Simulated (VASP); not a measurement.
Wanted: the native input for a VASP 6.6.1 run.

* Task: relaxation of cell and atoms
* Functional: BLYP
* Dispersion: D4
* Potentials or basis: VASP PAW PBE potentials, release 64 (W_sv, Au)
* Cutoff: 500 eV
* k mesh: 8 × 8 × 8
* Occupations: fermi-dirac, width 0.05 eV
* Spin: no spin polarisation
* Dipole correction: no
* Further INCAR settings: ALGO = Normal; EDIFF = 1e-07; IBRION = 2; EDIFFG = -0.01; NSW = 60; ISIF = 3

The structure of WAu lies in POSCAR:

```
WAu
1.0
    0.0000000000      2.7479792600      2.7479792600
    2.7479792600      0.0000000000      2.7479792600
    2.7479792600      2.7479792600      0.0000000000
W Au
1 1
Direct
    0.0000000000      0.0000000000      0.0000000000
    0.7500000000      0.7500000000      0.7500000000
```

The input as run:

INCAR

```
SYSTEM = WAu
AGGAC = 1.0 ; AGGAX = 1.0
ALDAC = 0.0 ; ALDAX = 1.0
ALGO = Normal ; EDIFF = 1E-7
EDIFFG = -0.01 ; ENCUT = 500
GGA = B5 ; GGA_COMPAT = .False.
IBRION = 2 ; ISIF = 3
ISMEAR = -1 ; IVDW = 13
LASPH = .True. ; LCHARG = .False.
LREAL = .False. ; LWAVE = .False.
NELM = 120 ; NELMIN = 4
NSW = 60 ; PREC = Accurate
SIGMA = 0.05 ; VDW_A1 = 0.44488865
VDW_A2 = 4.0933009 ; VDW_S6 = 1.0
VDW_S8 = 2.34076671
```

KPOINTS

```
k-points
0
Gamma
  8 8 8
  0 0 0
```

Potentials or basis: VASP PAW PBE potentials, release 64 (W_sv, Au).

Launch:

```sh
$ cat potpaw_PBE.64/W_sv/POTCAR potpaw_PBE.64/Au/POTCAR > POTCAR
$ mpirun -np 1 vasp_std > vasp.out
```

It gave:

| Quantity | Value |
| --- | --- |
| Relaxed volume | 24.58 Å³/atom |
| Relaxed cell | a = 4.112 Å, b = 4.112 Å, c = 4.112 Å, α = 60.00°, β = 60.00°, γ = 60.00° |
| Space group after relaxing (to 0.1 Å) | F-43m (No. 216) |
| Pressure after relaxing | 0.0 GPa |
| Band gap on the k mesh | zero (an odd number of electrons rules out a gap without spin polarisation) |
| Dispersion energy per atom | -1.045 eV |

Caveat: the volume moved by over 15 % at a fixed basis, so the end points are rough; the dispersion term is far too large for a dense solid, which distorts pressure and volume; the PAW data sets were made with another functional, which shifts forces and pressure a little; spin-orbit coupling is left out, which moves the levels of the heavy elements.

Wall time 2.2 min on 1 thread of Intel(R) Xeon(R) Processor (Emerald Rapids), with other jobs on the host, peak memory 0.17 GiB.
